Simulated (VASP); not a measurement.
# Nb (Fm-3m) in VASP: relaxation of cell and atoms with PBEsol

Aim: the relaxation of cell and atoms of Nb with PBEsol.

Everything below comes from runs of VASP 6.6.1. Logs are shortened: lines on timing, memory, paths and dates and some standing lists are left out, and cuts for length are marked.

## (1) The cell of the first run

Symmetry: Fm-3m, No. 225, cubic system. The conventional cell has a = 4.121 Å, b = 4.121 Å, c = 4.121 Å, α = 90.00°, β = 90.00°, γ = 90.00°. Nb (site symmetry m-3m) has 12 Nb at 2.91 Å within 3.8 Å.

This isn't the form of Nb at room conditions, which is bcc.

## (2) Relaxation of cell and atoms, PBEsol

Contents of INCAR:

```
SYSTEM = Nb
  PREC = Accurate
  ENCUT = 500
  EDIFF = 1E-7
  ISMEAR = -1
  SIGMA = 0.05
  LREAL = .False.
  LASPH = .True.
  NELM = 120
  ALGO = Normal
  ISIF = 3
  LWAVE = .False.
  LCHARG = .False.
  GGA = PS
  IBRION = 2
  NSW = 60
  EDIFFG = -0.005
  GGA_COMPAT = .False.
  NELMIN = 4
```

Contents of KPOINTS:

```
regular mesh
0
Gamma
  17 17 17
  0 0 0
```

Contents of POSCAR:

```
Nb
1.0
    0.0000000000      2.0603678609      2.0603678609
    2.0603678609      0.0000000000      2.0603678609
    2.0603678609      2.0603678609      0.0000000000
Nb
1
Direct
    0.0000000000      0.0000000000      0.0000000000
```

Potentials or basis: VASP PAW PBE potentials, release 64 (Nb_sv).

On the command line:

```console
$ cat potpaw_PBE.64/Nb_sv/POTCAR > POTCAR
$ mpirun -np 1 vasp_std > vasp.out
```

OUTCAR:

```text
SYSTEM = Nb
   PREC = Accurate
   ENCUT = 500
   EDIFF = 1E-7
   ISMEAR = -1
   LREAL = .False.
   LASPH = .True.
   NELM = 120
   ISIF = 3
   GGA = PS
   IBRION = 2
   NSW = 60
   EDIFFG = -0.005
   NELMIN = 4

 ion  position               nearest neighbor table
   1  0.000  0.000  0.000-

  LATTYP: Found a face centered cubic cell.
 ALAT       =     4.1207357218

  Lattice vectors:

 A1 = (   0.0000000000,   2.0603678609,   2.0603678609)
 A2 = (   2.0603678609,   0.0000000000,   2.0603678609)
 A3 = (   2.0603678609,   2.0603678609,   0.0000000000)

Analysis of symmetry for initial positions (statically):
=====================================================================
 Subroutine PRICEL returns:
 Original cell was already a primitive cell.

 Routine SETGRP: Setting up the symmetry group for a
 face centered cubic supercell.

 Subroutine GETGRP returns: Found 48 space group operations
 (whereof 48 operations were pure point group operations)
 out of a pool of 48 trial point group operations.

The static configuration has the point symmetry O_h .

Analysis of symmetry for dynamics (positions and initial velocities):
=====================================================================
 Subroutine PRICEL returns:
 Original cell was already a primitive cell.

 Routine SETGRP: Setting up the symmetry group for a
 face centered cubic supercell.

 Subroutine GETGRP returns: Found 48 space group operations
 (whereof 48 operations were pure point group operations)
 out of a pool of 48 trial point group operations.

The dynamic configuration has the point symmetry O_h .

 Subroutine INISYM returns: Found 48 space group operations
 (whereof 48 operations are pure point group operations),
 and found     1 'primitive' translations

----------------------------------------------------------------------------------------

                                     Primitive cell

  volume of cell :      17.4930

  direct lattice vectors                    reciprocal lattice vectors
     0.000000000  2.060367861  2.060367861    -0.242675111  0.242675111  0.242675111
     2.060367861  0.000000000  2.060367861     0.242675111 -0.242675111  0.242675111
     2.060367861  2.060367861  0.000000000     0.242675111  0.242675111 -0.242675111

  length of vectors
     2.913800172  2.913800172  2.913800172     0.420325623  0.420325623  0.420325623

  position of ions in fractional coordinates (direct lattice)
     0.000000000  0.000000000  0.000000000

  ion indices of the primitive-cell ions
   primitive index   ion index
                 1           1

----------------------------------------------------------------------------------------

 KPOINTS: regular mesh

Automatic generation of k-mesh.
 Grid dimensions read from file:
 generate k-points for:   17   17   17

 Generating k-lattice:

  Cartesian coordinates                     Fractional coordinates (reciprocal lattice)
    -0.014275007  0.014275007  0.014275007     0.058823529  0.000000000  0.000000000
     0.014275007 -0.014275007  0.014275007     0.000000000  0.058823529  0.000000000
     0.014275007  0.014275007 -0.014275007     0.000000000  0.000000000  0.058823529

  Length of vectors
     0.024725037  0.024725037  0.024725037

  Shift w.r.t. Gamma in fractional coordinates (k-lattice)
     0.000000000  0.000000000  0.000000000

 Subroutine IBZKPT returns following result:
 ===========================================

 Found    165 irreducible k-points:

 Following reciprocal coordinates:
            Coordinates               Weight
  0.000000  0.000000  0.000000      1.000000
  0.058824  0.000000  0.000000      8.000000
  0.117647  0.000000  0.000000      8.000000
  0.176471  0.000000  0.000000      8.000000
  0.235294  0.000000  0.000000      8.000000
  0.294118  0.000000  0.000000      8.000000
[... 16 lines left out ...]
 -0.176471  0.058824  0.000000     24.000000
 -0.117647  0.058824  0.000000     24.000000
 [... further k-points ...]
   k-points           NKPTS =    165   k-points in BZ     NKDIM =    165   number of bands    NBANDS=     10
   number of dos      NEDOS =    301   number of ions     NIONS =      1
   total plane-waves  NPLWV =  13824
   dimension x,y,z NGX =    24 NGY =   24 NGZ =   24
   dimension x,y,z NGXF=    48 NGYF=   48 NGZF=   48
   ions per type =               1
   NGX,Y,Z   is equivalent  to a cutoff of  13.69, 13.69, 13.69 a.u.
   NGXF,Y,Z  is equivalent  to a cutoff of  27.39, 27.39, 27.39 a.u.
 SYSTEM =  Nb
   PREC   = accura    normal or accurate (medium, high low for compatibility)
   ISTART =      0    job   : 0-new  1-cont  2-samecut
   ICHARG =      2    charge: 1-file 2-atom 10-const
   ISPIN  =      1    spin polarized calculation?
   LNONCOLLINEAR =      F non collinear calculations
   LSORBIT =      F    spin-orbit coupling
   LASPH  =      T    aspherical Exc in radial PAW
   ENCUT  =  500.0 eV  36.75 Ry    6.06 a.u.   5.31  5.31  5.31*2*pi/ulx,y,z
   NELM   =    120;   NELMIN=  4; NELMDL= -5     # of ELM steps
   EDIFF  = 0.1E-06   stopping-criterion for ELM
   LREAL  =      F    real-space projection
   EDIFFG = -.5E-02   stopping-criterion for IOM
   NSW    =     60    number of steps for IOM
   IBRION =      2    ionic relax: 0-MD 1-quasi-New 2-CG
   NFREE  =      1    steps in history (QN), initial steepest desc. (CG)
   ISIF   =      3    stress and relaxation
   ISYM   =      2    0-nonsym 1-usesym 2-fastsym
   POTIM  = 0.5000    time-step for ionic-motion
   TEBEG  =    0.0;   TEEND  =   0.0 temperature during run
   PSTRESS=    0.0 pullay stress
   NELECT =      13.0000    total number of electrons
   NUPDOWN=      -1.0000    fix difference up-down
   EMIN   =  10.00;   EMAX   =-10.00  energy-range for DOS
   EFERMI =   0.00;   METHOD = LEGACY
   ISMEAR =    -1;   SIGMA  =   0.05  broadening in eV -4-tet -1-fermi 0-gaus
   EFERMI_NEDOS =   21; number of points for ismear=-14 and -15
   IALGO  =     38    algorithm
   IMIX   =      4    mixing-type and parameters
     AMIX     =   0.40;   BMIX     =  1.00
     AMIX_MAG =   1.60;   BMIX_MAG =  1.00
  volume/ion in A,a.u.               =      17.49       118.05
  Fermi-wavevector in a.u.,A,eV,Ry     =   1.482864  2.802206 29.917636  2.198884
  Thomas-Fermi vector in A             =   2.596597
   LORBIT       =      0    0 simple, 1 ext, 2 COOP (PROOUT), +10 PAW based schemes
   GGA     = PS    functional components
   LHFCALC =     F    Hartree Fock is set to
   AEXX    =    0.0000 exact exchange contribution
   IVDW    =     0    specifies the selected vdW correction
   LEPSILON=     F    determine dielectric tensor
   LRPA    =     F    only Hartree local field effects (RPA)
 conjugate gradient relaxation of ions
 non-spin polarized calculation
  energy-cutoff  :      500.00
  volume of cell :       17.49
 maximum number of plane-waves:       459
 NGX is ok and might be reduce to    24

--------------------------------------- Ionic step        1  -------------------------------------------

 number of electron      13.0000000 magnetization

 Free energy of the ion-electron system (eV)
  ---------------------------------------------------
  ext. energy  EPLUGINS =         0.00000000
  ---------------------------------------------------
  free energy    TOTEN  =       -10.59837052 eV

  energy without entropy =      -10.58551342  energy(sigma->0) =      -10.59194197

------------------------ aborting loop because EDIFF is reached ----------------------------------------

  FORCE on cell =-STRESS in cart. coord.  units (eV):
  Direction    XX          YY          ZZ          XY          YZ          ZX
  --------------------------------------------------------------------------------------
  -------------------------------------------------------------------------------------
  Total        0.6905937      0.6905937      0.6905937     -0.0000000     -0.0000000      0.0000000
  in kB       63.2512219     63.2512219     63.2512219     -0.0000000     -0.0000000      0.0000000
  external PRESSURE =      63.2512219 kB  Pullay stress =       0.0000000 kB
[... 90 lines left out ...]
  energy  without entropy=      -10.5968691149  energy(sigma->0) =      -10.60338981

--------------------------------------- Ionic step        4  -------------------------------------------

 number of electron      13.0000000 magnetization

 Free energy of the ion-electron system (eV)
  ---------------------------------------------------
  ext. energy  EPLUGINS =         0.00000000
  ---------------------------------------------------
  free energy    TOTEN  =       -10.60991506 eV

  energy without entropy =      -10.59687694  energy(sigma->0) =      -10.60339600

 E-fermi :  11.3475     XC(G=0): -12.6077

 val. band max:       11.3352159170   @ k =   0.3529   0.2353   0.0588
 cond. band min:      11.3509276411   @ k =  -0.1765   0.1765   0.0588
 fundamental gap:      0.0157117241
 Fermi energy:        11.3475264931

 k-point     1 :       0.0000    0.0000    0.0000
  band No.  band energies     occupation
      1     -43.3036      2.00000
      2     -18.6386      2.00000
      3     -18.6386      2.00000
      4     -18.6386      2.00000
      5       5.0098      2.00000
      6      11.4273      0.33708
      7      11.4273      0.33708
      8      11.4273      0.33708
      9      14.1564      0.00000
     10      14.1564      0.00000
[... 287 lines left out ...]
 k-point    24 :      -0.1176    0.0588    0.0000
  band No.  band energies     occupation
      1     -43.2587      2.00000
      2     -18.9091      2.00000
      3     -18.7068      2.00000
      4     -18.6598      2.00000
      5       5.8170      2.00000
      6      10.8423      1.99992
      7      11.7683      0.00044
      8      11.7824      0.00033
      9      13.6259      0.00000
     10      14.1865      0.00000

 [... further k-points ...]

------------------------ aborting loop because EDIFF is reached ----------------------------------------

  FORCE on cell =-STRESS in cart. coord.  units (eV):
  Direction    XX          YY          ZZ          XY          YZ          ZX
  --------------------------------------------------------------------------------------
  -------------------------------------------------------------------------------------
  Total        0.0008345      0.0008345      0.0008345      0.0000000      0.0000000      0.0000000
  in kB        0.0738914      0.0738914      0.0738914      0.0000000      0.0000000      0.0000000
  external PRESSURE =       0.0738914 kB  Pullay stress =       0.0000000 kB
[... 16 lines left out ...]
  FREE ENERGIE OF THE ION-ELECTRON SYSTEM (eV)
  ---------------------------------------------------
  free  energy   TOTEN  =       -10.6099150550 eV

  energy  without entropy=      -10.5968769362  energy(sigma->0) =      -10.60339600

 reached required accuracy - stopping structural energy minimisation
```

Run time: 2.1 min. Hardware: 1 thread of Intel Xeon (Emerald Rapids), shared host; peak memory 0.16 GiB.

What came out:

| Quantity | Value |
| --- | --- |
| Free energy | -10.6099 eV |
| Relaxed volume | 18.09 Å³/atom |
| Relaxed cell | a = 2.947 Å, b = 2.947 Å, c = 2.947 Å, α = 60.00°, β = 60.00°, γ = 60.00° |
| Space group after relaxing (to 0.1 Å) | Fm-3m (No. 225) |
| Energy gained by relaxing | 11.5 meV/atom |
| Ionic steps | 4 |
| Pressure after relaxing | 0.0 GPa |
| Band gap on the k mesh | zero (an odd number of electrons rules out a gap without spin polarisation) |

The path:
| step | energy change (eV) | largest force (eV/Å) | pressure (GPa) | volume (Å³) |
| --- | --- | --- | --- | --- |
| 1 | 0.0000 | 0.0000 | 6.33 | 17.49 |
| 2 | 0.0285 | 0.0000 | -10.10 | 19.30 |
| 3 | -0.0115 | 0.0000 | -0.12 | 18.11 |
| 4 | -0.0115 | 0.0000 | 0.01 | 18.09 |

Final structure:
```
Nb
1.0
     0.00000    2.08368    2.08368
     2.08368    0.00000    2.08368
     2.08368    2.08368    0.00000
Nb
1
Direct
  0.00000 0.00000 0.00000
```

Caveat: the PAW data sets were made with another functional, which shifts forces and pressure a little.
